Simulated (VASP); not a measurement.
Crystal: BN.

```
B N
1.0
     2.50084    0.00000    0.00000
    -1.25042    2.16579    0.00000
     0.00000    0.00000    6.89314
B N
2 2
Direct
  0.33333 0.66667 0.25000
  0.66667 0.33333 0.75000
  0.66667 0.33333 0.25000
  0.33333 0.66667 0.75000
```

Base run:

| Item | Value |
| --- | --- |
| Program | VASP 6.6.1 |
| Functional | r2SCAN |
| Potentials or basis | VASP PAW PBE potentials, release 64 (B, N) |
| Cutoff | 660 eV |
| k mesh | 9 × 9 × 4 |
| Occupations | gaussian, width 0.01 eV |
| Spin | no spin polarisation |

Its results: band gap on the k mesh 5.06 eV (least direct gap 5.37 eV); pressure 0.4 GPa.

Problem. The run is repeated on the same cell with these changes: functional from r2SCAN to PBE; cutoff from 660 eV to 600 eV; k mesh from 9 × 9 × 4 to 12 × 12 × 4. What comes out?

Solution. Band gap on the k mesh 4.34 eV (least direct gap 4.66 eV); pressure 3.7 GPa.

Several settings changed at once.

Caveats: the PAW data sets were made with another functional, which shifts forces and pressure a little (at least some runs); the cell stands under pressure (at least some runs); this functional lacks dispersion, which binds layers or chains, so the pressure and a relaxed spacing across them are unreliable (at least some runs).

A k mesh can miss the band edges.

Wall-clock times with 4 atoms in the input: PBE single point, 29 s on one MPI rank of Intel Xeon 8481C; r2SCAN single point, 1.7 min on one MPI rank of Intel Xeon (Emerald Rapids). Launch command: `mpirun -np 1 vasp_std > vasp.out`. This isn't a like-for-like benchmark. The hosts were shared with other jobs, which can slow a run.
